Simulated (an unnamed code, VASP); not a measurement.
# One calculation of GaH3, two programs

Contents of INCAR:

```
ALGO = Normal
EDIFF = 1E-6
EDIFFG = -0.04
ENCUT = 600
GGA = PE
IBRION = 2
ISIF = 3
ISMEAR = 0
LASPH = T
LCHARG = F
LREAL = F
LWAVE = F
NELM = 60
NSW = 90
PREC = Accurate
SIGMA = 0.1
```

KPOINTS

```
k-points
0
Gamma
  6 6 4
```

The input POSCAR:

```
GaH3
1.0
    4.5815670202      0.0000000000      0.0000000000
   -2.2907835101      3.9677534286      0.0000000000
    0.0000000000      0.0000000000      4.1389752903
Ga H
2 6
Direct
    0.0000000000      0.0000000000      0.0000000000
    0.0000000000      0.0000000000      0.5000000000
    0.3115000000      0.3115000000      0.2500000000
    0.0000000000      0.3115000000      0.7500000000
    0.6885000000      0.0000000000      0.2500000000
    0.6885000000      0.6885000000      0.7500000000
    0.0000000000      0.6885000000      0.2500000000
    0.3115000000      0.0000000000      0.7500000000
```

Input for the unnamed code:

```yaml
crystal:
  lattice:
    - [4.5815670202, 0.0, 0.0]
    - [-2.2907835101, 3.9677534286, 0.0]
    - [0.0, 0.0, 4.1389752903]
  atoms:
    - { symbol: Ga, position: [0.0, 0.0, 0.0] }
    - { symbol: Ga, position: [0.0, 0.0, 0.5] }
    - { symbol: H, position: [0.3115, 0.3115, 0.25] }
    - { symbol: H, position: [0.0, 0.3115, 0.75] }
    - { symbol: H, position: [0.6885, 0.0, 0.25] }
    - { symbol: H, position: [0.6885, 0.6885, 0.75] }
    - { symbol: H, position: [0.0, 0.6885, 0.25] }
    - { symbol: H, position: [0.3115, 0.0, 0.75] }
basis:
  ecutwfc: 420
kpoints:
  mp_grid: { grid: [6, 6, 4] }
hamiltonian:
  xc: pbe
scf:
  occupations: { method: gaussian, width: 0.1 }
  lower_state_search: "off"
output:
  forces: true
  stress: true
  eigenvalues: true
relax:
  adjacent_minimum: "off"
  f_tol: 0.04
  max_steps: 70
  cell: { stress_tol: 0.4 }
```

Alike in both runs: task relaxation of cell and atoms; functional PBE; k mesh 6 × 6 × 4; occupations gaussian, width 0.1 eV; no spin polarisation.

|  | VASP | unnamed code |
| --- | --- | --- |
| version | VASP 6.6.1 | unnamed code |
| potentials or method | VASP PAW PBE potentials, release 64 (Ga_d, H) | scalar-relativistic, plane waves, PAW |
| plane-wave cutoff (eV) | 600 | 420 |
| valence electrons in the cell | 32 | 32 |

|  | VASP | unnamed code | unnamed code less VASP |
| --- | --- | --- | --- |
| gap on the k mesh at the Fermi level, each at its own relaxed structure (eV) | none | none | - |
| relaxed volume (Å³/atom) | 10.66 | 11.50 | +0.841 |
| relaxed length of the cell vector where the two differ most in proportion (Å) | 4.506 | 4.676 | +0.1702 |

A gap of «none» marks a metal or a gap that the smearing closes. One of these differences is far larger than is usual between the two programs; its cause wasn't traced.

The k mesh is coarse, so the values compare programs but aren't converged.

Cost of the runs:

|  | unnamed code | VASP |
| --- | --- | --- |
| wall time | 29 s | not given |
| run on | 1 thread | 1 core |
| processor | Intel Xeon Platinum 8488C (Sapphire Rapids) | AMD EPYC 7R43 (Zen 3) |
| launch command | `dft run input.yaml --threads 1 --pin off --max-ram 2560MiB --backend cpu --events-out ev --progress --plain --runs-dir out` | `mpirun -np 1 vasp_std > vasp.out` |

Each run was timed once on a host shared with other jobs, which can slow it. The unnamed code's time covers its whole relaxation, of 10 steps. The unnamed code was a development build. These times show the scale of the cost.
